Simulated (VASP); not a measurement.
# RaTe in VASP: a series of runs, part 2 of 2

VASP 6.6.1. The steps go on from the part before.

## (3) Single point, PBE

INCAR reads:

```
SYSTEM = RaTe
PREC = Accurate
ENCUT = 520
EDIFF = 1E-6
ISMEAR = 0
SIGMA = 0.05
LREAL = .False.
LASPH = .True.
NELM = 100
ALGO = Normal
ISIF = 2
LWAVE = .False.
LCHARG = .False.
GGA = PE
NBANDS = 24
```

KPOINTS reads:

```
Automatic mesh
0
Gamma
  6 6 3
  0 0 0
```

POSCAR reads:

```
RaTe
1.0
   -0.0052256981      4.0317972348      4.0313149200
    4.0266062638      0.0070417781      4.0190474437
    8.0375563691      8.0234033586      0.0297397147
Ra Te
2 2
Direct
   -0.0132920890     -0.0049899964     -0.0014524545
   -0.0129137197     -0.0037632356      0.4981767093
    0.2384883501      0.2442366269      0.1223415100
    0.2388620902      0.2460466622      0.6222466095
```

Potentials or basis: VASP PAW PBE potentials, release 64 (Ra_sv, Te).

On the command line:

```
cat potpaw_PBE.64/Ra_sv/POTCAR potpaw_PBE.64/Te/POTCAR > POTCAR
mpirun -np 1 vasp_std > vasp.out
```

OUTCAR:

```text
SYSTEM = RaTe
   PREC = Accurate
   ENCUT = 520
   EDIFF = 1E-6
   ISMEAR = 0
   LREAL = .False.
   LASPH = .True.
   NELM = 100
   ISIF = 2
   GGA = PE

 ion  position               nearest neighbor table
   1  0.987  0.995  0.999-   3 3.48   4 3.48   3 3.48   3 3.48
   2  0.987  0.996  0.498-   3 3.48   4 3.48   4 3.48   4 3.49
   3  0.238  0.244  0.122-   2 3.48   1 3.48   1 3.48   1 3.48
   4  0.239  0.246  0.622-   2 3.48   1 3.48   2 3.48   2 3.49

  LATTYP: Found a triclinic cell.
 ALAT       =     9.8151316235
 B/A-ratio  =     1.0015302177
 C/A-ratio  =     0.5808871349
 COS(alpha) =     0.0014326055
 COS(beta)  =     0.2910909749
 COS(gamma) =     0.8322724552

  Lattice vectors:

 A1 = (   4.0161758034,   3.9845643457,  -8.0206226490)
 A2 = (   8.0427820672,   3.9916061238,  -4.0015752053)
 A3 = (   0.0052256981,  -4.0317972348,  -4.0313149200)

Analysis of symmetry for initial positions (statically):
=====================================================================
 Subroutine PRICEL returns:
 Original cell was already a primitive cell.

 Routine SETGRP: Setting up the symmetry group for a
 triclinic supercell.

 Subroutine GETGRP returns: Found  1 space group operations
 (whereof  1 operations were pure point group operations)
 out of a pool of  2 trial point group operations.

The static configuration has the point symmetry C_1 .

Analysis of symmetry for dynamics (positions and initial velocities):
=====================================================================
 Subroutine PRICEL returns:
 Original cell was already a primitive cell.

 Routine SETGRP: Setting up the symmetry group for a
 triclinic supercell.

 Subroutine GETGRP returns: Found  1 space group operations
 (whereof  1 operations were pure point group operations)
 out of a pool of  2 trial point group operations.

[... 114 lines left out ...]
   PSTRESS=    0.0 pullay stress
   NELECT =      32.0000    total number of electrons
   NUPDOWN=      -1.0000    fix difference up-down
   EMIN   =  10.00;   EMAX   =-10.00  energy-range for DOS
[... 5 lines left out ...]
     AMIX     =   0.40;   BMIX     =  1.00
     AMIX_MAG =   1.60;   BMIX_MAG =  1.00
  volume/ion in A,a.u.               =      64.98       438.54
  Fermi-wavevector in a.u.,A,eV,Ry     =   0.814395  1.538983  9.023909  0.663239
  Thomas-Fermi vector in A             =   1.924294
   LORBIT       =      0    0 simple, 1 ext, 2 COOP (PROOUT), +10 PAW based schemes
   GGA     = PE    functional components
   LHFCALC =     F    Hartree Fock is set to
   AEXX    =    0.0000 exact exchange contribution
   IVDW    =     0    specifies the selected vdW correction
   LEPSILON=     F    determine dielectric tensor
   LRPA    =     F    only Hartree local field effects (RPA)
 non-spin polarized calculation
 Gauss-broadening in eV      SIGMA  =   0.05
  energy-cutoff  :      520.00
  volume of cell :      259.94
 maximum number of plane-waves:      7027
   NGX = 21   NGY = 21   NGZ = 43

 number of electron      31.9999998 magnetization

 Free energy of the ion-electron system (eV)
  ---------------------------------------------------
  ext. energy  EPLUGINS =         0.00000000
  ---------------------------------------------------
  free energy    TOTEN  =       -14.68580626 eV

  energy without entropy =      -14.68580626  energy(sigma->0) =      -14.68580626

 E-fermi :   0.7900     XC(G=0):  -6.6433

 val. band max:        0.5434246477   @ k =  -0.1667   0.3333  -0.0000
 cond. band min:       2.6355721966   @ k =   0.0000   0.0000   0.0000
 fundamental gap:      2.0921475489
 Fermi energy:         0.7899607967

 k-point     1 :       0.0000    0.0000    0.0000
  band No.  band energies     occupation
      1     -28.3635      2.00000
      2     -28.3585      2.00000
      3     -10.3948      2.00000
      4     -10.1225      2.00000
      5     -10.1220      2.00000
      6     -10.1025      2.00000
[... 637 lines left out ...]
     23       5.4588      0.00000
     24       6.0497      0.00000

 [... further k-points ...]

------------------------ aborting loop because EDIFF is reached ----------------------------------------

  FORCE on cell =-STRESS in cart. coord.  units (eV):
  Direction    XX          YY          ZZ          XY          YZ          ZX
  --------------------------------------------------------------------------------------
  -------------------------------------------------------------------------------------
  Total       -0.0150027     -0.0090106     -0.0089612      0.0214884     -0.0471305     -0.0007287
  in kB       -0.0924720     -0.0555386     -0.0552339      0.1324478     -0.2904980     -0.0044916
  external PRESSURE =      -0.0677482 kB  Pullay stress =       0.0000000 kB

 VOLUME and BASIS-vectors are now :
 -----------------------------------------------------------------------------
  energy-cutoff  :      520.00
  volume of cell :      259.94
      direct lattice vectors                 reciprocal lattice vectors
    -0.005225698  4.031797235  4.031314920    -0.124053536  0.123812482  0.124069918
     4.026606264  0.007041778  4.019047444     0.123971716 -0.124653091  0.124828706
     8.037556369  8.023403359  0.029739715     0.062228670  0.062528448 -0.062455263

 POSITION                                       TOTAL-FORCE (eV/Angst)
 -----------------------------------------------------------------------------------
     12.02724     11.99696      8.00642        -0.005601     -0.006027     -0.000175
      8.01042      7.98382      7.99799         0.010017      0.004801     -0.001385
      1.96553      1.94485      1.94666        -0.000283     -0.000354      0.007292
      5.99083      5.95731      1.97031        -0.004133      0.001581     -0.005731
 -----------------------------------------------------------------------------------
    total drift:                               -0.000125      0.000387      0.000203

  FREE ENERGIE OF THE ION-ELECTRON SYSTEM (eV)
  ---------------------------------------------------
  free  energy   TOTEN  =       -14.6858062615 eV

  energy  without entropy=      -14.6858062615  energy(sigma->0) =      -14.68580626
```

Wall time 6.1 min (1 thread of Intel Xeon Platinum 8375C at 2.90GHz (Ice Lake), shared host); peak memory 0.63 GiB.

Results:

| Property | Result |
| --- | --- |
| Free energy | -14.6858 eV |
| Pressure | 0.0 GPa |
| Largest force | 0.011 eV/Å |
| Band gap on the k mesh | 2.09 eV |

Forces in eV/Å, atoms in the order of the input:
```
Ra  -0.006 -0.006  0.000
Ra   0.010  0.005 -0.001
Te   0.000  0.000  0.007
Te  -0.004  0.002 -0.006
```

Levels at points of the mesh, in eV from the valence-band top:
| k point | band 14 | band 15 | band 16 | band 17 | band 18 | band 19 |
| --- | --- | --- | --- | --- | --- | --- |
| (0.00, 0.00, 0.00) | -0.46 | -0.28 | -0.28 | 2.09 | 3.99 | 4.05 |
| (0.50, 0.00, 0.00) | -0.27 | -0.01 | -0.01 | 3.01 | 3.80 | 3.99 |
| (0.00, 0.50, 0.00) | -0.28 | -0.01 | 0.00 | 3.01 | 3.80 | 3.99 |
| (0.50, 0.50, 0.00) | -0.27 | -0.01 | 0.00 | 3.01 | 3.80 | 3.99 |

Caveat: spin-orbit coupling is left out, which moves the levels of the heavy elements. A k mesh can miss the band edges.
